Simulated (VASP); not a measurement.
A run of VASP 6.6.1:

POSCAR

```
Zn3NiS4
1.0
    5.4100000000      0.0000000000      0.0000000000
    0.0000000000      5.4100000000      0.0000000000
    0.0000000000      0.0000000000      5.4100000000
Ni Zn S
1 3 4
Direct
    0.0000000000      0.0000000000      0.0000000000
    0.0000000000      0.5000000000      0.5000000000
    0.5000000000      0.0000000000      0.5000000000
    0.5000000000      0.5000000000      0.0000000000
    0.2500000000      0.2500000000      0.2500000000
    0.2500000000      0.7500000000      0.7500000000
    0.7500000000      0.2500000000      0.7500000000
    0.7500000000      0.7500000000      0.2500000000
```

INCAR.step1

```
SYSTEM = Zn3NiS4
ALGO = Normal ; EDIFF = 1E-6
ENCUT = 520 ; GGA = PE
GGA_COMPAT = .False. ; ISIF = 2
ISMEAR = -1 ; ISPIN = 2
LASPH = .True. ; LCHARG = .True.
LMAXMIX = 4 ; LORBIT = 11
LREAL = .False. ; LWAVE = .False.
MAGMOM = 2 0 0 0 0 0 0 0 ; NBANDS = 49
NEDOS = 2001 ; NELM = 200
PREC = Accurate ; SIGMA = 0.01
```

Contents of INCAR.step2:

```
SYSTEM = Zn3NiS4
ALGO = Normal ; EDIFF = 1E-6
ENCUT = 520 ; GGA = PE
GGA_COMPAT = .False. ; ICHARG = 11
ISIF = 2 ; ISMEAR = 0
ISPIN = 2 ; LASPH = .True.
LCHARG = .False. ; LMAXMIX = 4
LORBIT = 11 ; LREAL = .False.
LWAVE = .False. ; MAGMOM = 2 0 0 0 0 0 0 0
NEDOS = 2001 ; NELM = 200
PREC = Accurate ; SIGMA = 0.01
```

KPOINTS

```
k-points
0
Gamma
  1 1 1
  0 0 0
```

Potentials or basis: VASP PAW PBE potentials, release 64 (Ni, Zn, S).

The run is started by

```bash
$ cat potpaw_PBE.64/Ni/POTCAR potpaw_PBE.64/Zn/POTCAR potpaw_PBE.64/S/POTCAR > POTCAR
$ cp INCAR.step1 INCAR
$ mpirun -np 1 vasp_std > vasp.out
$ cp INCAR.step2 INCAR
$ mpirun -np 1 vasp_std > vasp.out
```

Hardware: 1 thread of Intel Xeon 8481C, on a shared host.

Question: How long does it take, and how much memory?

Answer: It took 56 s on 1 thread of Intel Xeon 8481C, with other jobs on the host, peak memory 0.28 GiB. Counts: k points 1.
